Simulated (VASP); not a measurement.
# Al4Co3Ni in VASP: notebook

The runs below take Al4Co3Ni through single point, with PBE.

Everything below comes from runs of VASP 6.6.1. Logs are shortened: lines on timing, memory, paths and dates and some standing lists are left out, and cuts for length are marked.

## (1) The cell of the first run

The structure is cubic, space group Im-3m (No. 229). The conventional cell has a = 5.731 Å, b = 5.731 Å, c = 5.731 Å, α = 90.00°, β = 90.00°, γ = 90.00°. Within 3.3 Å of Al (site symmetry -3m) lie 2 Ni at 2.48 Å and 6 Co at 2.48 Å and 6 Al at 2.87 Å. Within 3.3 Å of Ni (site symmetry m-3m) lie 8 Al at 2.48 Å and 6 Co at 2.87 Å. Co (site symmetry 4/mmm) has 8 Al at 2.48 Å and 2 Ni at 2.87 Å and 4 Co at 2.87 Å within 3.3 Å.

## (2) Single point, PBE, collinear spin, ferromagnetic start

INCAR

```
SYSTEM = Al4Co3Ni
PREC = Accurate
ENCUT = 520
EDIFF = 1E-6
ISMEAR = 0
SIGMA = 0.1
LREAL = .False.
LASPH = .True.
NELM = 150
ALGO = Normal
ISIF = 2
LWAVE = .False.
LCHARG = .True.
ISPIN = 2
MAGMOM = 0 0 0 0 0.12 0.35 0.35 0.35
LORBIT = 11
LMAXMIX = 4
GGA = PE
LELF = .True.
LVHAR = .True.
NBANDS = 38
```

KPOINTS

```
Automatic mesh
0
Gamma
  4 4 4
  0 0 0
```

POSCAR

```
Al4Co3Ni
1.0
   -2.8654417000      2.8654417000      2.8654417000
    2.8654417000     -2.8654417000      2.8654417000
    2.8654417000      2.8654417000     -2.8654417000
Al Ni Co
4 1 3
Direct
    0.0000000000      0.5000000000      0.0000000000
    0.5000000000      0.0000000000      0.0000000000
    0.5000000000      0.5000000000      0.5000000000
    0.0000000000      0.0000000000      0.5000000000
    0.0000000000      0.0000000000      0.0000000000
    0.5000000000      0.0000000000      0.5000000000
    0.0000000000      0.5000000000      0.5000000000
    0.5000000000      0.5000000000      0.0000000000
```

Potentials or basis: VASP PAW PBE potentials, release 64 (Al, Ni, Co).

Started as:

```
$ cat potpaw_PBE.64/Al/POTCAR potpaw_PBE.64/Ni/POTCAR potpaw_PBE.64/Co/POTCAR > POTCAR
$ mpirun -np 1 vasp_std > vasp.out
```

OUTCAR:

```text
SYSTEM = Al4Co3Ni
   PREC = Accurate
   ENCUT = 520
   EDIFF = 1E-6
   ISMEAR = 0
   LREAL = .False.
   LASPH = .True.
   NELM = 150
   ISIF = 2
   ISPIN = 2
   LORBIT = 11
   GGA = PE

 ion  position               nearest neighbor table
   1  0.000  0.500  0.000-   5 2.48   6 2.48   7 2.48   8 2.48   7 2.48   5 2.48   8 2.48   6 2.48
                             4 2.87   4 2.87   2 2.87   3 2.87   2 2.87   3 2.87
   2  0.500  0.000  0.000-   5 2.48   6 2.48   7 2.48   8 2.48   6 2.48   8 2.48   5 2.48   7 2.48
                             4 2.87   3 2.87   1 2.87   4 2.87   1 2.87   3 2.87
   3  0.500  0.500  0.500-   5 2.48   6 2.48   7 2.48   8 2.48   8 2.48   6 2.48   7 2.48   5 2.48
                             4 2.87   2 2.87   1 2.87   1 2.87   4 2.87   2 2.87
   4  0.000  0.000  0.500-   5 2.48   6 2.48   7 2.48   8 2.48   5 2.48   7 2.48   6 2.48   8 2.48
                             3 2.87   1 2.87   1 2.87   2 2.87   3 2.87   2 2.87
   5  0.000  0.000  0.000-   1 2.48   2 2.48   3 2.48   4 2.48   4 2.48   1 2.48   2 2.48   3 2.48
                             7 2.87   7 2.87   8 2.87   6 2.87   8 2.87   6 2.87
   6  0.500  0.000  0.500-   1 2.48   2 2.48   3 2.48   4 2.48   2 2.48   3 2.48   4 2.48   1 2.48
                             7 2.87   8 2.87   8 2.87   5 2.87   7 2.87   5 2.87
   7  0.000  0.500  0.500-   1 2.48   2 2.48   3 2.48   4 2.48   1 2.48   4 2.48   3 2.48   2 2.48
                             6 2.87   5 2.87   8 2.87   8 2.87   6 2.87   5 2.87
   8  0.500  0.500  0.000-   1 2.48   2 2.48   3 2.48   4 2.48   3 2.48   2 2.48   1 2.48   4 2.48
                             6 2.87   6 2.87   7 2.87   7 2.87   5 2.87   5 2.87

  LATTYP: Found a body centered cubic cell.
 ALAT       =     5.7308834000

  Lattice vectors:

 A1 = (  -2.8654417000,   2.8654417000,   2.8654417000)
 A2 = (   2.8654417000,  -2.8654417000,   2.8654417000)
 A3 = (   2.8654417000,   2.8654417000,  -2.8654417000)

Analysis of symmetry for initial positions (statically):
=====================================================================
 Subroutine PRICEL returns:
 Original cell was already a primitive cell.

 Routine SETGRP: Setting up the symmetry group for a
 body centered cubic supercell.

 Subroutine GETGRP returns: Found 48 space group operations
 (whereof 48 operations were pure point group operations)
 out of a pool of 48 trial point group operations.

The static configuration has the point symmetry O_h .

Analysis of symmetry for dynamics (positions and initial velocities):
=====================================================================
 Subroutine PRICEL returns:
 Original cell was already a primitive cell.

 Routine SETGRP: Setting up the symmetry group for a
 body centered cubic supercell.

 Subroutine GETGRP returns: Found 48 space group operations
 (whereof 48 operations were pure point group operations)
 out of a pool of 48 trial point group operations.

[... 159 lines left out ...]

 val. band max:       10.3546702297   @ k =   0.5000   0.5000   0.2500
 cond. band min:      10.3583192728   @ k =   0.5000   0.0000   0.0000
 fundamental gap:      0.0036490432
 Fermi energy:        10.3569678150

 spin component 1

 k-point     1 :       0.0000    0.0000    0.0000
  band No.  band energies     occupation
      1      -0.7046      1.00000
      2       5.0769      1.00000
      3       5.0769      1.00000
      4       5.0769      1.00000
      5       7.0110      1.00000
      6       7.0110      1.00000
[... 301 lines left out ...]
     35      18.7013      0.00000
     36      18.7013      0.00000
 Fermi energy:        10.3569678150

 spin component 2

 k-point     1 :       0.0000    0.0000    0.0000
  band No.  band energies     occupation
      1      -0.7155      1.00000
      2       5.1216      1.00000
      3       5.1216      1.00000
      4       5.1216      1.00000
      5       7.1748      1.00000
      6       7.1748      1.00000
[... 301 lines left out ...]
     35      18.6691      0.00000
     36      18.6691      0.00000
 [bands above 36 left out]

------------------------ aborting loop because EDIFF is reached ----------------------------------------

  FORCE on cell =-STRESS in cart. coord.  units (eV):
  Direction    XX          YY          ZZ          XY          YZ          ZX
  --------------------------------------------------------------------------------------
  -------------------------------------------------------------------------------------
  Total        0.0729622      0.0729622      0.0729622     -0.0000000      0.0000000      0.0000000
  in kB        1.2421492      1.2421492      1.2421492     -0.0000000      0.0000000      0.0000000
  external PRESSURE =       1.2421492 kB  Pullay stress =       0.0000000 kB

 VOLUME and BASIS-vectors are now :
 -----------------------------------------------------------------------------
  energy-cutoff  :      520.00
  volume of cell :       94.11
      direct lattice vectors                 reciprocal lattice vectors
    -2.865441700  2.865441700  2.865441700     0.000000000  0.174493168  0.174493168
     2.865441700 -2.865441700  2.865441700     0.174493168  0.000000000  0.174493168
     2.865441700  2.865441700 -2.865441700     0.174493168  0.174493168  0.000000000

 POSITION                                       TOTAL-FORCE (eV/Angst)
 -----------------------------------------------------------------------------------
      1.43272     -1.43272      1.43272         0.000000     -0.000000      0.000000
     -1.43272      1.43272      1.43272         0.000000     -0.000000      0.000000
      1.43272      1.43272      1.43272         0.000000     -0.000000      0.000000
      1.43272      1.43272     -1.43272         0.000000     -0.000000      0.000000
      0.00000      0.00000      0.00000         0.000000     -0.000000      0.000000
      0.00000      2.86544      0.00000        -0.000000     -0.000000     -0.000000
      2.86544      0.00000      0.00000        -0.000000      0.000000     -0.000000
      0.00000      0.00000      2.86544        -0.000000      0.000000      0.000000
 -----------------------------------------------------------------------------------
    total drift:                               -0.000000     -0.000000      0.000000

  FREE ENERGIE OF THE ION-ELECTRON SYSTEM (eV)
  ---------------------------------------------------
  free  energy   TOTEN  =       -46.4322357839 eV

  energy  without entropy=      -46.4105651459  energy(sigma->0) =      -46.42140046

 total charge

# of ion       s       p       d       tot
------------------------------------------
    1        0.391   0.423   0.000   0.814
    2        0.391   0.423   0.000   0.814
    3        0.391   0.423   0.000   0.814
    4        0.391   0.423   0.000   0.814
    5        0.478   0.528   8.471   9.477
    6        0.432   0.485   7.509   8.427
    7        0.432   0.485   7.509   8.427
    8        0.432   0.485   7.509   8.427
--------------------------------------------------
tot          3.338   3.677  30.999  38.013

 magnetization (x)

# of ion       s       p       d       tot
------------------------------------------
    1       -0.002  -0.001   0.000  -0.003
    2       -0.002  -0.001   0.000  -0.003
    3       -0.002  -0.001   0.000  -0.003
    4       -0.002  -0.001   0.000  -0.003
    5        0.001  -0.004   0.087   0.084
    6        0.005  -0.002   0.350   0.353
    7        0.005  -0.002   0.350   0.353
    8        0.005  -0.002   0.350   0.353
--------------------------------------------------
tot          0.007  -0.013   1.137   1.131
```

stdout:

```text
POSCAR found type information on POSCAR AlNiCo
 POSCAR found :  3 types and       8 ions
 scaLAPACK will be used
 LDA part: xc-table for (Slater+PW92), standard interpolation
 POSCAR, INCAR and KPOINTS ok, starting setup
 FFT: planning ... GRIDC
 FFT: planning ... GRID_SOFT
 FFT: planning ... GRID
 WAVECAR not read
 entering main loop
```

Run time: 4.3 min. Hardware: 1 thread of AMD EPYC, shared host; peak memory 0.27 GiB.

Results:

| Quantity | Value |
| --- | --- |
| Free energy | -46.4322 eV |
| Pressure | 0.1 GPa |
| Net moment | 1.06 μB per cell |
| Site moments | Al -0.00; Ni +0.08; Co +0.35 μB |
| Valence electrons inside the program's atomic spheres | Al 0.81; Ni 9.48; Co 8.43 |

Caveat: the k points lie up to 0.39 Å⁻¹ apart.

[end of part 1 of 2]
